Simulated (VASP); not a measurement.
# Na16HF16 (a cell with a defect) in VASP: further runs

Runs on Na16HF16 (a cell with a defect). Level: PBE. Tasks: relaxation of the atoms.

All numbers are computed with VASP 6.6.1; they aren't measurements. Logs are shortened: lines on timing, memory, paths and dates and some standing lists are left out, and cuts for length are marked.

### Step 1. The cell of the first run

The cell holds a defect, 33 atoms: a = 8.141 Å, b = 8.141 Å, c = 8.141 Å, α = 109.47°, β = 109.47°, γ = 109.47°.

### Step 2. Relaxation of the atoms, PBE (with an interstitial atom)

INCAR

```
SYSTEM = Na16HF16
ALGO = Normal
EDIFF = 1E-6
EDIFFG = -0.025
ENCUT = 520
GGA = PE
IBRION = 2
ISIF = 2
ISMEAR = 0
KPAR = 2
LASPH = .True.
LCHARG = .False.
LREAL = Auto
LWAVE = .False.
NELECT = 224.0
NELM = 100
NSW = 65
PREC = Accurate
SIGMA = 0.01
```

KPOINTS

```
Automatic mesh
0
Gamma
  2 2 2
  0.5 0.5 0.5
```

POSCAR

```
Na16HF16
1.0
   -4.6999823628      4.6999823628      4.6999823628
    4.6999823628     -4.6999823628      4.6999823628
    4.6999823628      4.6999823628     -4.6999823628
Na F H
16 16 1
Direct
   -0.0013800929      0.2500000000      0.7491087798
    0.0004888727      0.5013800929      0.5013800929
   -0.0013800929      0.7491087798      0.2500000000
    0.2500000000     -0.0013800929      0.7491087798
   -0.0110780624     -0.0110780624     -0.0110780624
    0.2500000000      0.2500000000      0.5110780624
    0.2500000000      0.5110780624      0.2500000000
    0.4995111273      0.7508912202      0.7508912202
    0.2500000000      0.7491087798     -0.0013800929
    0.5013800929      0.0004888727      0.5013800929
    0.5110780624      0.2500000000      0.2500000000
    0.7508912202      0.4995111273      0.7508912202
    0.5013800929      0.5013800929      0.0004888727
    0.7508912202      0.7508912202      0.4995111273
    0.7491087798     -0.0013800929      0.2500000000
    0.7491087798      0.2500000000     -0.0013800929
    0.5011115361      0.7503092811      0.2500000000
    0.4991977450     -0.0011115361     -0.0011115361
    0.5011115361      0.2500000000      0.7503092811
    0.7503092811      0.5011115361      0.2500000000
    0.5133263463      0.5133263463      0.5133263463
    0.7496907189      0.7496907189      0.0008022550
    0.7496907189      0.0008022550      0.7496907189
   -0.0133263463      0.2500000000      0.2500000000
    0.7503092811      0.2500000000      0.5011115361
   -0.0011115361      0.4991977450     -0.0011115361
    0.0008022550      0.7496907189      0.7496907189
    0.2500000000     -0.0133263463      0.2500000000
   -0.0011115361     -0.0011115361      0.4991977450
    0.2500000000      0.2500000000     -0.0133263463
    0.2500000000      0.5011115361      0.7503092811
    0.2500000000      0.7503092811      0.5011115361
    0.2500000000      0.2500000000      0.2500000000
```

Potentials or basis: VASP PAW PBE potentials, release 64 (Na_pv, F, H).

Command:

```
$ cat potpaw_PBE.64/Na_pv/POTCAR potpaw_PBE.64/F/POTCAR potpaw_PBE.64/H/POTCAR > POTCAR
$ mpirun -np 4 vasp_std > vasp.out
```

OUTCAR:

```text
SYSTEM = Na16HF16
   EDIFF = 1E-6
   EDIFFG = -0.025
   ENCUT = 520
   GGA = PE
   IBRION = 2
   ISIF = 2
   ISMEAR = 0
   LASPH = .True.
   LREAL = Auto
   NELECT = 224.0
   NELM = 100
   NSW = 65
   PREC = Accurate

 ion  position               nearest neighbor table
   1  0.999  0.250  0.749-  30 2.30  25 2.33  23 2.34  26 2.34
   2  0.000  0.501  0.501-  24 2.30  27 2.33  32 2.34  31 2.34
   3  0.999  0.749  0.250-  28 2.30  20 2.33  22 2.34  29 2.34
   4  0.250  0.999  0.749-  30 2.30  32 2.33  27 2.34  18 2.34
   5  0.989  0.989  0.989-  23 2.31  27 2.31  22 2.31
   6  0.250  0.250  0.511-  19 2.31  29 2.31  31 2.31
   7  0.250  0.511  0.250-  17 2.31  26 2.31  32 2.31
   8  0.500  0.751  0.751-  21 2.30  18 2.33  31 2.34  32 2.34
   9  0.250  0.749  0.999-  28 2.30  31 2.33  27 2.34  18 2.34
  10  0.501  0.000  0.501-  28 2.30  23 2.33  25 2.34  19 2.34
  11  0.511  0.250  0.250-  18 2.31  20 2.31  25 2.31
  12  0.751  0.500  0.751-  21 2.30  26 2.33  25 2.34  19 2.34
  13  0.501  0.501  0.000-  30 2.30  22 2.33  17 2.34  20 2.34
  14  0.751  0.751  0.500-  21 2.30  29 2.33  17 2.34  20 2.34
  15  0.749  0.999  0.250-  24 2.30  17 2.33  22 2.34  29 2.34
  16  0.749  0.250  0.999-  24 2.30  19 2.33  23 2.34  26 2.34
  17  0.501  0.750  0.250-   7 2.31  15 2.33  14 2.34  13 2.34
  18  0.499  0.999  0.999-  11 2.31   8 2.33   9 2.34   4 2.34
  19  0.501  0.250  0.750-   6 2.31  16 2.33  12 2.34  10 2.34
  20  0.750  0.501  0.250-  11 2.31   3 2.33  13 2.34  14 2.34
  21  0.513  0.513  0.513-   8 2.30  12 2.30  14 2.30
  22  0.750  0.750  0.001-   5 2.31  13 2.33   3 2.34  15 2.34
  23  0.750  0.001  0.750-   5 2.31  10 2.33   1 2.34  16 2.34
  24  0.987  0.250  0.250-   2 2.30  15 2.30  16 2.30
  25  0.750  0.250  0.501-  11 2.31   1 2.33  10 2.34  12 2.34
  26  0.999  0.499  0.999-   7 2.31  12 2.33   1 2.34  16 2.34
  27  0.001  0.750  0.750-   5 2.31   2 2.33   4 2.34   9 2.34
  28  0.250  0.987  0.250-   3 2.30   9 2.30  10 2.30
  29  0.999  0.999  0.499-   6 2.31  14 2.33   3 2.34  15 2.34
  30  0.250  0.250  0.987-   1 2.30   4 2.30  13 2.30
  31  0.250  0.501  0.750-   6 2.31   9 2.33   8 2.34   2 2.34
  32  0.250  0.750  0.501-   7 2.31   4 2.33   2 2.34   8 2.34
  33  0.250  0.250  0.250-

  LATTYP: Found a body centered cubic cell.
 ALAT       =     9.3999647256

  Lattice vectors:

 A1 = (  -4.6999823628,   4.6999823628,   4.6999823628)
 A2 = (   4.6999823628,  -4.6999823628,   4.6999823628)
 A3 = (   4.6999823628,   4.6999823628,  -4.6999823628)

Analysis of symmetry for initial positions (statically):
=====================================================================
 Subroutine PRICEL returns:
 Original cell was already a primitive cell.

 Routine SETGRP: Setting up the symmetry group for a
 body centered cubic supercell.

 Subroutine GETGRP returns: Found 24 space group operations
 (whereof  6 operations were pure point group operations)
 out of a pool of 48 trial point group operations.

The static configuration has the point symmetry C_3v.
 The point group associated with its full space group is T_d .

Analysis of symmetry for dynamics (positions and initial velocities):
=====================================================================
 Subroutine PRICEL returns:
 Original cell was already a primitive cell.

 Routine SETGRP: Setting up the symmetry group for a
 body centered cubic supercell.

 Subroutine GETGRP returns: Found 24 space group operations
 (whereof  6 operations were pure point group operations)
 out of a pool of 48 trial point group operations.

The dynamic configuration has the point symmetry C_3v.
 The point group associated with its full space group is T_d .

 Subroutine INISYM returns: Found 24 space group operations
 (whereof  6 operations are pure point group operations),
 and found     1 'primitive' translations

----------------------------------------------------------------------------------------

                                     Primitive cell

  volume of cell :     415.2873

  direct lattice vectors                    reciprocal lattice vectors
    -4.699982363  4.699982363  4.699982363     0.000000000  0.106383378  0.106383378
     4.699982363 -4.699982363  4.699982363     0.106383378  0.000000000  0.106383378
     4.699982363  4.699982363 -4.699982363     0.106383378  0.106383378  0.000000000

[... 97 lines left out ...]

 Found      2 irreducible k-points:

 Following reciprocal coordinates:
            Coordinates               Weight
  0.250000  0.250000  0.250000      2.000000
 -0.250000  0.250000  0.250000      6.000000
   k-points           NKPTS =      2   k-points in BZ     NKDIM =      2   number of bands    NBANDS=    134
   number of dos      NEDOS =    301   number of ions     NIONS =     33
   total plane-waves  NPLWV = 262144
   dimension x,y,z NGX =    64 NGY =   64 NGZ =   64
   dimension x,y,z NGXF=   128 NGYF=  128 NGZF=  128
   ions per type =              16  16   1
   NGX,Y,Z   is equivalent  to a cutoff of  13.07, 13.07, 13.07 a.u.
   NGXF,Y,Z  is equivalent  to a cutoff of  26.14, 26.14, 26.14 a.u.
 SYSTEM =  Na16HF16
   PREC   = accura    normal or accurate (medium, high low for compatibility)
   ISTART =      0    job   : 0-new  1-cont  2-samecut
   ICHARG =      2    charge: 1-file 2-atom 10-const
   ISPIN  =      1    spin polarized calculation?
   LNONCOLLINEAR =      F non collinear calculations
   LSORBIT =      F    spin-orbit coupling
   LASPH  =      T    aspherical Exc in radial PAW
   ENCUT  =  520.0 eV  38.22 Ry    6.18 a.u.  15.14 15.14 15.14*2*pi/ulx,y,z
   NELM   =    100;   NELMIN=  2; NELMDL= -5     # of ELM steps
   EDIFF  = 0.1E-05   stopping-criterion for ELM
   LREAL  =      T    real-space projection
   EDIFFG = -.3E-01   stopping-criterion for IOM
   NSW    =     65    number of steps for IOM
   IBRION =      2    ionic relax: 0-MD 1-quasi-New 2-CG
   NFREE  =      1    steps in history (QN), initial steepest desc. (CG)
   ISIF   =      2    stress and relaxation
   ISYM   =      2    0-nonsym 1-usesym 2-fastsym
   POTIM  = 0.5000    time-step for ionic-motion
   TEBEG  =    0.0;   TEEND  =   0.0 temperature during run
   PSTRESS=    0.0 pullay stress
   NELECT =     224.0000    total number of electrons
   NUPDOWN=      -1.0000    fix difference up-down
   EMIN   =  10.00;   EMAX   =-10.00  energy-range for DOS
   EFERMI =   0.00;   METHOD = LEGACY
   ISMEAR =     0;   SIGMA  =   0.01  broadening in eV -4-tet -1-fermi 0-gaus
   EFERMI_NEDOS =   21; number of points for ismear=-14 and -15
   IALGO  =     38    algorithm
   IMIX   =      4    mixing-type and parameters
     AMIX     =   0.40;   BMIX     =  1.00
     AMIX_MAG =   1.60;   BMIX_MAG =  1.00
  volume/ion in A,a.u.               =      12.58        84.92
  Fermi-wavevector in a.u.,A,eV,Ry     =   1.332625  2.518296 24.162441  1.775889
  Thomas-Fermi vector in A             =   2.461545
   LORBIT       =      0    0 simple, 1 ext, 2 COOP (PROOUT), +10 PAW based schemes
   GGA     = PE    functional components
   LHFCALC =     F    Hartree Fock is set to
   AEXX    =    0.0000 exact exchange contribution
   IVDW    =     0    specifies the selected vdW correction
   LEPSILON=     F    determine dielectric tensor
   LRPA    =     F    only Hartree local field effects (RPA)
 conjugate gradient relaxation of ions
 non-spin polarized calculation
 Gauss-broadening in eV      SIGMA  =   0.01
  energy-cutoff  :      520.00
  volume of cell :      415.29
 maximum number of plane-waves:     11205
 NGX is ok and might be reduce to    64

--------------------------------------- Ionic step        1  -------------------------------------------

 number of electron     223.9999762 magnetization

 Free energy of the ion-electron system (eV)
  ---------------------------------------------------
  ext. energy  EPLUGINS =         0.00000000
  ---------------------------------------------------
  free energy    TOTEN  =      -136.67421454 eV

  energy without entropy =     -136.67421454  energy(sigma->0) =     -136.67421454

------------------------ aborting loop because EDIFF is reached ----------------------------------------

  FORCE on cell =-STRESS in cart. coord.  units (eV):
  Direction    XX          YY          ZZ          XY          YZ          ZX
  --------------------------------------------------------------------------------------
  -------------------------------------------------------------------------------------
  Total       -4.8649399     -4.8649399     -4.8649399     -0.0000000     -0.0000000     -0.0000000
  in kB      -18.7689245    -18.7689245    -18.7689245     -0.0000000     -0.0000000     -0.0000000
  external PRESSURE =     -18.7689245 kB  Pullay stress =       0.0000000 kB
[... 182 lines left out ...]
  FREE ENERGIE OF THE ION-ELECTRON SYSTEM (eV)
  ---------------------------------------------------
  free  energy   TOTEN  =      -138.5618224367 eV

  energy  without entropy=     -138.5618224367  energy(sigma->0) =     -138.56182244

[... ionic steps 4 to 9 ...]

--------------------------------------- Ionic step       10  -------------------------------------------

 number of electron     223.9999926 magnetization

------------------------ aborting loop because EDIFF is reached ----------------------------------------
[... 129 lines left out ...]
--------------------------------------- Ionic step       12  -------------------------------------------

 number of electron     223.9999898 magnetization

 Free energy of the ion-electron system (eV)
  ---------------------------------------------------
  ext. energy  EPLUGINS =         0.00000000
  ---------------------------------------------------
  free energy    TOTEN  =      -139.21690887 eV

  energy without entropy =     -139.21690887  energy(sigma->0) =     -139.21690887

 E-fermi :  -2.1831     XC(G=0):  -8.9353

 val. band max:       -2.2699148296   @ k =  -0.2500   0.2500   0.2500
 cond. band min:       4.1447535558   @ k =  -0.2500   0.2500   0.2500
 fundamental gap:      6.4146683854
 Fermi energy:        -2.1831459451

 k-point     1 :       0.2500    0.2500    0.2500
  band No.  band energies     occupation
      1     -22.2890      2.00000
      2     -21.8007      2.00000
      3     -21.8007      2.00000
      4     -21.8007      2.00000
      5     -21.7787      2.00000
      6     -21.7787      2.00000
[... 116 lines left out ...]
    123       9.0128      0.00000
    124       9.0128      0.00000

 k-point     2 :      -0.2500    0.2500    0.2500
  band No.  band energies     occupation
      1     -22.2961      2.00000
      2     -21.9167      2.00000
      3     -21.9167      2.00000
      4     -21.9140      2.00000
      5     -21.8658      2.00000
      6     -21.7804      2.00000
[... 116 lines left out ...]
    123       8.5717      0.00000
    124       9.2158      0.00000
 [bands above 124 left out]

------------------------ aborting loop because EDIFF is reached ----------------------------------------

  FORCE on cell =-STRESS in cart. coord.  units (eV):
  Direction    XX          YY          ZZ          XY          YZ          ZX
  --------------------------------------------------------------------------------------
  -------------------------------------------------------------------------------------
  Total       -4.2298718     -4.2298718     -4.2298718     -0.0000000      0.0000000      0.0000000
  in kB      -16.3188336    -16.3188336    -16.3188336     -0.0000000      0.0000000      0.0000000
  external PRESSURE =     -16.3188336 kB  Pullay stress =       0.0000000 kB
[... 48 lines left out ...]
  FREE ENERGIE OF THE ION-ELECTRON SYSTEM (eV)
  ---------------------------------------------------
  free  energy   TOTEN  =      -139.2169088739 eV

  energy  without entropy=     -139.2169088739  energy(sigma->0) =     -139.21690887

 reached required accuracy - stopping structural energy minimisation
```

It took 7.9 min on 4 MPI ranks of AMD EPYC 9R14 (Zen 4), shared host; peak memory 0.4 GiB.

Results:

* Free energy: -139.2169 eV
* Energy gained by relaxing: 77.1 meV/atom
* Ionic steps: 12
* Largest force after relaxing: 0.021 eV/Å

Forces on the atoms (eV/Å):
```
Na   0.009 -0.012 -0.009
Na   0.012  0.009  0.009
Na   0.009 -0.009 -0.012
Na  -0.012  0.009 -0.009
Na  -0.007 -0.007 -0.007
Na   0.007  0.007 -0.007
Na   0.007 -0.007  0.007
Na   0.012 -0.009 -0.009
Na  -0.012 -0.009  0.009
Na   0.009  0.012  0.009
Na  -0.007  0.007  0.007
Na  -0.009  0.012 -0.009
Na   0.009  0.009  0.012
Na  -0.009 -0.009  0.012
Na  -0.009  0.009 -0.012
Na  -0.009 -0.012  0.009
F    0.003 -0.003  0.020
F   -0.020  0.003  0.003
F    0.003  0.020 -0.003
F   -0.003  0.003  0.020
F    0.000  0.000  0.000
F   -0.003 -0.003 -0.020
F   -0.003 -0.020 -0.003
F    0.000  0.000  0.000
F   -0.003  0.020  0.003
F    0.003 -0.020  0.003
F   -0.020 -0.003 -0.003
F    0.000  0.000  0.000
F    0.003  0.003 -0.020
F    0.000  0.000  0.000
F    0.020  0.003 -0.003
F    0.020 -0.003  0.003
H    0.000  0.000  0.000
```

The path:
```csv
step,energy change (eV),largest force (eV/Å),pressure (GPa)
1,0.0000,1.6832,-1.88
2,-0.6804,1.5543,-2.07
3,-1.8876,0.8920,-1.82
4,-1.9594,0.7767,-1.42
5,-2.3204,0.4406,-1.10
6,-2.3278,0.3836,-1.00
7,-2.4742,0.1596,-1.31
8,-2.4951,0.1534,-1.48
9,-2.5202,0.1095,-1.56
10,-2.5384,0.0447,-1.65
11,-2.5386,0.0463,-1.65
12,-2.5427,0.0210,-1.63
```

Final structure:
```
Na F H
1.0
    -4.69998    4.69998    4.69998
     4.69998   -4.69998    4.69998
     4.69998    4.69998   -4.69998
Na F H
16 16 1
Direct
  0.99606 0.25000 0.75383
  0.00777 0.50394 0.50394
  0.99606 0.75383 0.25000
  0.25000 0.99606 0.75383
  0.97136 0.97136 0.97136
  0.25000 0.25000 0.52864
  0.25000 0.52864 0.25000
  0.49223 0.74617 0.74617
  0.25000 0.75383 0.99606
  0.50394 0.00777 0.50394
  0.52864 0.25000 0.25000
  0.74617 0.49223 0.74617
  0.50394 0.50394 0.00777
  0.74617 0.74617 0.49223
  0.75383 0.99606 0.25000
  0.75383 0.25000 0.99606
  0.49942 0.75732 0.25000
  0.50790 0.00058 0.00058
  0.49942 0.25000 0.75732
  0.75732 0.49942 0.25000
  0.44927 0.44927 0.44927
  0.74268 0.74268 0.99210
  0.74268 0.99210 0.74268
  0.05073 0.25000 0.25000
  0.75732 0.25000 0.49942
  0.00058 0.50790 0.00058
  0.99210 0.74268 0.74268
  0.25000 0.05073 0.25000
  0.00058 0.00058 0.50790
  0.25000 0.25000 0.05073
  0.25000 0.49942 0.75732
  0.25000 0.75732 0.49942
  0.25000 0.25000 0.25000
```

Caveat: the cell carries a net charge on a neutralising background, which shifts energy and pressure; the cell differs from its parent crystal (with an interstitial atom); the cell is charged against a uniform background, so pressure and absolute levels hang on convention.

(Continued in part 2 of 2.)
